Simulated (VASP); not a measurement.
# Mg2Sn (Fm-3m) in VASP: further runs

The runs below take Mg2Sn through vibrations by perturbation theory, with PBEsol.

All numbers are computed with VASP 6.6.1; they aren't measurements. Logs are shortened: lines on timing, memory, paths and dates and some standing lists are left out, and cuts for length are marked.

### Step 1. The cell of the first run

The structure is cubic, space group Fm-3m (No. 225). Conventional cell: a = 6.747 Å, b = 6.747 Å, c = 6.747 Å, α = 90.00°, β = 90.00°, γ = 90.00°. Within 3.8 Å of Mg (site symmetry -43m) lie 4 Sn at 2.92 Å and 6 Mg at 3.37 Å. Within 3.8 Å of Sn (site symmetry m-3m) lie 8 Mg at 2.92 Å.

### Step 2. Vibrations by perturbation theory, PBEsol

File INCAR:

```
ALGO = Normal
EDIFF = 1E-8
ENCUT = 600
GGA = PS
GGA_COMPAT = F
IBRION = 8
ISIF = 2
ISMEAR = -1
LASPH = T
LCHARG = F
LREAL = F
LWAVE = F
NBANDS = 16
NELM = 120
NSW = 1
PREC = Accurate
SIGMA = 0.05
```

File KPOINTS:

```
k-points
0
Gamma
  8 8 8
```

File POSCAR:

```
Mg2Sn
1.0
    0.0000000000      3.3732939218      3.3732939218
    3.3732939218      0.0000000000      3.3732939218
    3.3732939218      3.3732939218      0.0000000000
Mg Sn
2 1
Direct
    0.2500000000      0.2500000000      0.2500000000
    0.7500000000      0.7500000000      0.7500000000
    0.0000000000      0.0000000000      0.0000000000
```

Potentials or basis: VASP PAW PBE potentials, release 64 (Mg, Sn_d).

The run is started by

```console
> cat potpaw_PBE.64/Mg/POTCAR potpaw_PBE.64/Sn_d/POTCAR > POTCAR
> mpirun -np 1 vasp_std > vasp.out
```

OUTCAR:

```text
EDIFF = 1E-8
   ENCUT = 600
   GGA = PS
   IBRION = 8
   ISIF = 2
   ISMEAR = -1
   LASPH = T
   LREAL = F
   NELM = 120
   NSW = 1
   PREC = Accurate

 ion  position               nearest neighbor table
   1  0.250  0.250  0.250-   3 2.92   3 2.92   3 2.92   3 2.92   2 3.37   2 3.37   2 3.37   2 3.37
                             2 3.37   2 3.37
   2  0.750  0.750  0.750-   3 2.92   3 2.92   3 2.92   3 2.92   1 3.37   1 3.37   1 3.37   1 3.37
                             1 3.37   1 3.37
   3  0.000  0.000  0.000-   2 2.92   2 2.92   2 2.92   1 2.92   2 2.92   1 2.92   1 2.92   1 2.92

  LATTYP: Found a face centered cubic cell.
 ALAT       =     6.7465878436

  Lattice vectors:

 A1 = (   0.0000000000,   3.3732939218,   3.3732939218)
 A2 = (   3.3732939218,   0.0000000000,   3.3732939218)
 A3 = (   3.3732939218,   3.3732939218,   0.0000000000)

Analysis of symmetry for initial positions (statically):
=====================================================================
 Subroutine PRICEL returns:
 Original cell was already a primitive cell.

 Routine SETGRP: Setting up the symmetry group for a
 face centered cubic supercell.

 Subroutine GETGRP returns: Found 48 space group operations
 (whereof 48 operations were pure point group operations)
 out of a pool of 48 trial point group operations.

The static configuration has the point symmetry O_h .

Analysis of symmetry for dynamics (positions and initial velocities):
=====================================================================
 Subroutine PRICEL returns:
 Original cell was already a primitive cell.

 Routine SETGRP: Setting up the symmetry group for a
 face centered cubic supercell.

 Subroutine GETGRP returns: Found 48 space group operations
 (whereof 48 operations were pure point group operations)
 out of a pool of 48 trial point group operations.

The dynamic configuration has the point symmetry O_h .

 Subroutine INISYM returns: Found 48 space group operations
 (whereof 48 operations are pure point group operations),
 and found     1 'primitive' translations

----------------------------------------------------------------------------------------
[... 628 lines left out ...]

 POSITION                                       TOTAL-FORCE (eV/Angst)
 -----------------------------------------------------------------------------------
      1.68665      1.68665      1.68665         0.000000      0.000000      0.000000
      5.05994      5.05994      5.05994         0.000000     -0.000000     -0.000000
      0.00000      0.00000      0.00000        -0.000000      0.000000      0.000000
 -----------------------------------------------------------------------------------
    total drift:                               -0.000000      0.000000     -0.000000

  FREE ENERGIE OF THE ION-ELECTRON SYSTEM (eV)
  ---------------------------------------------------
  free  energy   TOTEN  =        -8.3302474206 eV

  energy  without entropy=       -8.3273488155  energy(sigma->0) =       -8.32879812

[... ionic steps 2 to 9 ...]

--------------------------------------- Ionic step       10  -------------------------------------------

 Free energy of the ion-electron system (eV)
  ---------------------------------------------------
  ---------------------------------------------------
  free energy    TOTEN  =        -0.22415440 eV

  energy without entropy =       -0.22415439

------------------------ aborting loop because EDIFF is reached ----------------------------------------

 INTERNAL STRAIN TENSOR  FOR ION    3  DIRECTION 1   (eV/Angst):
 -----------------------------------------------------------------------------
    -0.02273  0.00000  0.00000
     0.00000  0.01476  0.00000
    -0.00000  0.00000  0.01476

 INTERNAL STRAIN TENSOR FOR ION    3 for displacements in x,y,z  (eV/Angst):
          X           Y           Z          XY          YZ          ZX
  --------------------------------------------------------------------------------
  x     0.00000     0.00000     0.00000     0.00000     0.00000     0.00000
  y     0.00000     0.00000     0.00000     0.00000     0.00000     0.00000
  z     0.00000     0.00000     0.00000     0.00000     0.00000     0.00000

 SECOND DERIVATIVES (NOT SYMMETRIZED)
 ------------------------------------
               1X          1Y          1Z          2X          2Y          2Z          3X          3Y          3Z
  1X    -3.216890    0.000000    0.000000    0.914038    0.000000    0.000000    2.302852    0.000000    0.000000
  1Y     0.000000   -3.216890    0.000000    0.000000    0.914038   -0.000000    0.000000    2.302852    0.000000
  1Z     0.000000    0.000000   -3.216890    0.000000   -0.000000    0.914038    0.000000    0.000000    2.302852
  2X     0.914038    0.000000    0.000000   -3.216890    0.000000    0.000000    2.302852    0.000000    0.000000
  2Y     0.000000    0.914038   -0.000000    0.000000   -3.216890    0.000000    0.000000    2.302852    0.000000
  2Z     0.000000   -0.000000    0.914038    0.000000    0.000000   -3.216890    0.000000    0.000000    2.302852
  3X     2.290529    0.000000    0.000000    2.290529    0.000000    0.000000   -4.581058    0.000000    0.000000
  3Y     0.000000    2.290529    0.000000    0.000000    2.290529    0.000000    0.000000   -4.581058    0.000000
  3Z     0.000000    0.000000    2.290529    0.000000    0.000000    2.290529    0.000000    0.000000   -4.581058

 Eigenvectors and eigenvalues of the dynamical matrix
 ----------------------------------------------------

   1 f  =    6.445057 THz    40.495484 2PiTHz  214.983945 cm-1    26.654600 meV
             X         Y         Z           dx          dy          dz
      1.686647  1.686647  1.686647     0.255949    0.277189   -0.598044
      5.059941  5.059941  5.059941    -0.255949   -0.277189    0.598044
      0.000000  0.000000  0.000000     0.000000   -0.000000    0.000000
[... 43 lines left out ...]
   9 f/i=    0.006945 THz     0.043638 2PiTHz    0.231666 cm-1     0.028723 meV
             X         Y         Z           dx          dy          dz
      1.686647  1.686647  1.686647     0.379182   -0.030485   -0.000000
      5.059941  5.059941  5.059941     0.379182   -0.030485    0.000000
      0.000000  0.000000  0.000000     0.840250   -0.067553    0.000000

--------------------------------------------------------------------------------------------------------

 ELASTIC MODULI CONTR FROM IONIC RELAXATION (kBar)
 Direction    XX          YY          ZZ          XY          YZ          ZX
 --------------------------------------------------------------------------------
 XX          -0.0000     -0.0000     -0.0000     -0.0000     -0.0000     -0.0000
 YY          -0.0000     -0.0000     -0.0000     -0.0000     -0.0000     -0.0000
 ZZ          -0.0000     -0.0000     -0.0000     -0.0000     -0.0000     -0.0000
 XY          -0.0000     -0.0000     -0.0000    -53.6975      0.0000      0.0000
 YZ          -0.0000     -0.0000     -0.0000      0.0000    -53.6975     -0.0000
 ZX          -0.0000     -0.0000     -0.0000      0.0000      0.0000    -53.6975
 --------------------------------------------------------------------------------
```

OSZICAR:

```text
N       E                     dE             d eps       ncg     rms          rms(c)
DAV:   1     0.987247932367E+02    0.98725E+02   -0.90270E+03   936   0.130E+03
DAV:   2    -0.525412039621E+00   -0.99250E+02   -0.96507E+02  1024   0.328E+02
DAV:   3    -0.845457831638E+01   -0.79292E+01   -0.78968E+01  1192   0.777E+01
DAV:   4    -0.866331018615E+01   -0.20873E+00   -0.20869E+00  1136   0.135E+01
[... 43 lines left out ...]
RMM:  12    -0.224154514267E+00   -0.21656E-06   -0.62406E-09  3914   0.807E-05    0.397E-06
RMM:  13    -0.224154420400E+00    0.93867E-07    0.21675E-09  3788   0.423E-05    0.147E-06
RMM:  14    -0.224154408941E+00    0.11459E-07    0.33894E-09  3995   0.267E-05    0.132E-06
RMM:  15    -0.224154397762E+00    0.11179E-07    0.72063E-10  2861   0.198E-05    0.175E-07
RMM:  16    -0.224154397498E+00    0.26409E-09    0.85047E-10  2154   0.171E-05    0.110E-07
 Linear response finished
```

stdout:

```text
POSCAR found type information on POSCAR MgSn
 POSCAR found :  2 types and       3 ions
 scaLAPACK will be used
 -----------------------------------------------------------------------------
|                                                                             |
|                                                                             |
|     You enforced a specific xc type in the INCAR file but a different       |
|     I HOPE YOU KNOW WHAT YOU ARE DOING!                                     |
|                                                                             |
 -----------------------------------------------------------------------------

 LDA part: xc-table for (Slater+PW92), standard interpolation
 POSCAR, INCAR and KPOINTS ok, starting setup
 FFT: planning ... GRIDC
 FFT: planning ... GRID_SOFT
 FFT: planning ... GRID
 WAVECAR not read
 entering main loop
 Linear response reoptimize wavefunctions to high precision
 Linear response DOF=           2
 Linear response progress:
 first order change of Fermi-energy  -0.36494E-05
 force on displaced ion       1 direction 1 :  -3.217  -0.000  -0.000
 Linear response progress:
 first order change of Fermi-energy   0.45540E-03
 force on displaced ion       3 direction 1 :  -4.581   0.000   0.000
 Linear response finished
```

Wall time 14 min (1 thread of Oxide Virtual Turin-like, shared host); peak memory 0.49 GiB.

Results:

- Highest phonon frequency at Γ: 215 cm⁻¹

Phonon frequencies in cm⁻¹ (negative: imaginary):
| q point | frequencies |
| --- | --- |
| (0.000, 0.000, 0.000) | 0 0 0 190 190 190 215 215 215 |

Caveat: the PAW data sets were made with another functional, which shifts forces and pressure a little; spin-orbit coupling is left out, which moves the levels of the heavy elements.

### Step 3. Vibrations by perturbation theory, PBEsol (25.97 Å³/atom)

This run uses another cell than the first one, of 25.97 Å³/atom.

File INCAR:

```
SYSTEM = Mg2Sn
PREC = Accurate ; ENCUT = 600
EDIFF = 1E-8 ; ISMEAR = -1
SIGMA = 0.05 ; LREAL = .FALSE.
LASPH = .TRUE. ; NELM = 120
ALGO = Normal ; ISIF = 2
LWAVE = .FALSE. ; LCHARG = .FALSE.
GGA = PS ; IBRION = 8
NSW = 1 ; GGA_COMPAT = .FALSE.
```

File KPOINTS:

```
Automatic mesh
0
G
  8 8 8
  0 0 0
```

File POSCAR:

```
Mg2Sn
1.0
    0.0000000000      3.3900767549      3.3900767549
    3.3900767549      0.0000000000      3.3900767549
    3.3900767549      3.3900767549      0.0000000000
Mg Sn
2 1
Direct
    0.2500000000      0.2500000000      0.2500000000
    0.7500000000      0.7500000000      0.7500000000
    0.0000000000      0.0000000000      0.0000000000
```

Potentials or basis: VASP PAW PBE potentials, release 64 (Mg, Sn_d).

The run is started by

```console
> cat potpaw_PBE.64/Mg/POTCAR potpaw_PBE.64/Sn_d/POTCAR > POTCAR
> mpirun -np 1 vasp_std > vasp.out
```

OUTCAR:

```text
SYSTEM = Mg2Sn
   PREC = Accurate
   ENCUT = 600
   EDIFF = 1E-8
   ISMEAR = -1
   LREAL = .FALSE.
   LASPH = .TRUE.
   NELM = 120
   ISIF = 2
   GGA = PS
   IBRION = 8
   NSW = 1

 ion  position               nearest neighbor table
   1  0.250  0.250  0.250-   3 2.94   3 2.94   3 2.94   3 2.94   2 3.39   2 3.39   2 3.39   2 3.39
                             2 3.39   2 3.39
   2  0.750  0.750  0.750-   3 2.94   3 2.94   3 2.94   3 2.94   1 3.39   1 3.39   1 3.39   1 3.39
                             1 3.39   1 3.39
   3  0.000  0.000  0.000-   2 2.94   2 2.94   2 2.94   1 2.94   1 2.94   1 2.94   2 2.94   1 2.94

  LATTYP: Found a face centered cubic cell.
 ALAT       =     6.7801535098

  Lattice vectors:

 A1 = (   0.0000000000,   3.3900767549,   3.3900767549)
 A2 = (   3.3900767549,   0.0000000000,   3.3900767549)
[... 628 lines left out ...]
  x     0.00000     0.00000     0.00000     0.00000     0.00000     0.00000
  y     0.00000     0.00000     0.00000     0.00000     0.00000     0.00000
  z     0.00000     0.00000     0.00000     0.00000     0.00000     0.00000

 SECOND DERIVATIVES (NOT SYMMETRIZED)
 ------------------------------------
               1X          1Y          1Z          2X          2Y          2Z          3X          3Y          3Z
  1X    -3.061638    0.000000    0.000000    0.882732    0.000000    0.000000    2.178906    0.000000    0.000000
  1Y     0.000000   -3.061638    0.000000    0.000000    0.882732    0.000000    0.000000    2.178906    0.000000
  1Z     0.000000    0.000000   -3.061638    0.000000    0.000000    0.882732    0.000000    0.000000    2.178906
  2X     0.882732    0.000000    0.000000   -3.061638    0.000000    0.000000    2.178906    0.000000    0.000000
  2Y     0.000000    0.882732    0.000000    0.000000   -3.061638    0.000000    0.000000    2.178906    0.000000
  2Z     0.000000    0.000000    0.882732    0.000000    0.000000   -3.061638    0.000000    0.000000    2.178906
  3X     2.195364    0.000000    0.000000    2.195364    0.000000    0.000000   -4.390727    0.000000    0.000000
  3Y     0.000000    2.195364    0.000000    0.000000    2.195364    0.000000    0.000000   -4.390727    0.000000
  3Z     0.000000    0.000000    2.195364    0.000000    0.000000    2.195364    0.000000    0.000000   -4.390727

 Eigenvectors and eigenvalues of the dynamical matrix
 ----------------------------------------------------

   1 f  =    6.297841 THz    39.570503 2PiTHz  210.073370 cm-1    26.045767 meV
             X         Y         Z           dx          dy          dz
      1.695038  1.695038  1.695038     0.012386   -0.246215   -0.662741
      5.085115  5.085115  5.085115    -0.012386    0.246215    0.662741
      0.000000  0.000000  0.000000    -0.000000   -0.000000    0.000000
[... 43 lines left out ...]
   9 f/i=    0.009518 THz     0.059801 2PiTHz    0.317474 cm-1     0.039362 meV
             X         Y         Z           dx          dy          dz
      1.695038  1.695038  1.695038     0.300859   -0.235578   -0.005019
      5.085115  5.085115  5.085115     0.300859   -0.235578   -0.005019
      0.000000  0.000000  0.000000     0.662404   -0.518674   -0.011049

--------------------------------------------------------------------------------------------------------

 ELASTIC MODULI CONTR FROM IONIC RELAXATION (kBar)
 Direction    XX          YY          ZZ          XY          YZ          ZX
 --------------------------------------------------------------------------------
 XX          -0.0000      0.0000      0.0000      0.0000     -0.0000      0.0000
 YY           0.0000     -0.0000     -0.0000      0.0000      0.0000     -0.0000
 ZZ           0.0000     -0.0000     -0.0000     -0.0000      0.0000      0.0000
 XY           0.0000      0.0000     -0.0000    -45.8205      0.0000      0.0000
 YZ          -0.0000      0.0000      0.0000      0.0000    -45.8205      0.0000
 ZX           0.0000     -0.0000      0.0000     -0.0000     -0.0000    -45.8205
 --------------------------------------------------------------------------------
```

OSZICAR:

```text
N       E                     dE             d eps       ncg     rms          rms(c)
DAV:   1     0.903247847870E+02    0.90325E+02   -0.91713E+03   754   0.156E+03
DAV:   2    -0.172771162414E+01   -0.92052E+02   -0.89638E+02   774   0.322E+02
DAV:   3    -0.848094967173E+01   -0.67532E+01   -0.66464E+01   967   0.844E+01
[... 42 lines left out ...]
RMM:   9    -0.224168320809E+00   -0.40939E-05    0.18576E-08  3000   0.139E-03    0.118E-04
RMM:  10    -0.224167151403E+00    0.11694E-05    0.24921E-08  2896   0.545E-04    0.748E-05
RMM:  11    -0.224164665604E+00    0.24858E-05    0.38869E-08  2846   0.313E-04    0.207E-05
RMM:  12    -0.224165192404E+00   -0.52680E-06    0.63825E-09  2959   0.135E-04    0.480E-06
RMM:  13    -0.224165077034E+00    0.11537E-06    0.23879E-08  3053   0.591E-05    0.256E-06
RMM:  14    -0.224165067936E+00    0.90977E-08   -0.99867E-10  3142   0.301E-05    0.267E-06
 Linear response finished
```

It took 12 min on 1 thread of Oxide Virtual Turin-like, shared host; peak memory 0.45 GiB.

Results:

- Highest phonon frequency at Γ: 210 cm⁻¹

Phonon frequencies in cm⁻¹ (negative: imaginary):
| q point | frequencies |
| --- | --- |
| (0.000, 0.000, 0.000) | 0 0 0 186 186 186 210 210 210 |

Caveat: the PAW data sets were made with another functional, which shifts forces and pressure a little; spin-orbit coupling is left out, which moves the levels of the heavy elements.
